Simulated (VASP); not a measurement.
BaNa2Te2:

```
Na Ba Te
1.0
    -2.38262    2.38262    6.25143
     2.38262   -2.38262    6.25143
     2.38262    2.38262   -6.25143
Na Ba Te
2 1 2
Direct
  0.25000 0.75000 0.50000
  0.75000 0.25000 0.50000
  0.00000 0.00000 0.00000
  0.62600 0.62600 0.00000
  0.37400 0.37400 0.00000
```

| Quantity | Value |
| --- | --- |
| Program | VASP 6.6.1 |
| Task | relaxation of cell and atoms |
| Functional | PBE |
| Potentials or basis | VASP PAW PBE potentials, release 64 (Na_pv, Ba_sv, Te) |
| Cutoff | 600 eV |
| k mesh | 6 × 6 × 6 |
| Occupations | gaussian, width 0.1 eV |
| Spin | no spin polarisation |

At the start: pressure 7.5 GPa; volume 28.39 Å³/atom.

Q: How do energy, volume and symmetry change on relaxing?

A: Over 9 steps the energy falls by 271.1 meV/atom and the volume is 34.36 Å³/atom (+21.0 %); space group I4/mmm (No. 139, to 0.1 Å) before and after.

Step by step:
| step | energy change (eV) | largest force (eV/Å) | pressure (GPa) | volume (Å³) |
| --- | --- | --- | --- | --- |
| 1 | 0.0000 | 0.4563 | 7.46 | 141.95 |
| 2 | -0.8704 | 0.0174 | 0.55 | 170.68 |
| 3 | -0.9196 | 0.0300 | -0.60 | 179.21 |
| 4 | -0.9219 | 0.0401 | -0.93 | 182.11 |
| 5 | -1.1030 | 0.2625 | -0.73 | 180.38 |
| 6 | -1.2817 | 0.5741 | -0.17 | 175.31 |
| 7 | -1.3234 | 0.3930 | -0.10 | 173.57 |
| 8 | -1.3503 | 0.0867 | 0.09 | 170.84 |
| 9 | -1.3554 | 0.0239 | -0.04 | 171.81 |

Final structure:
```yaml
crystal:
  lattice:
    - [-2.31508, 2.31508, 8.01417]
    - [2.31508, -2.31508, 8.01417]
    - [2.31508, 2.31508, -8.01417]
  atoms:
    - { symbol: Na, position: [0.25000, 0.75000, 0.50000] }
    - { symbol: Na, position: [0.75000, 0.25000, 0.50000] }
    - { symbol: Ba, position: [0.00000, 0.00000, 0.00000] }
    - { symbol: Te, position: [0.62115, 0.62115, 0.00000] }
    - { symbol: Te, position: [0.37885, 0.37885, 0.00000] }
```

Caveat: the volume moved by over 15 % at a fixed basis, so the end points are rough.

Timing: a run of the PBE cell relaxation behind this (5 atoms in its input) took 14 min of wall time on one MPI rank of AMD EPYC 9R45 (Zen 5). Launch command: `mpirun -np 1 vasp_std > vasp.out`. The host was shared with other jobs.
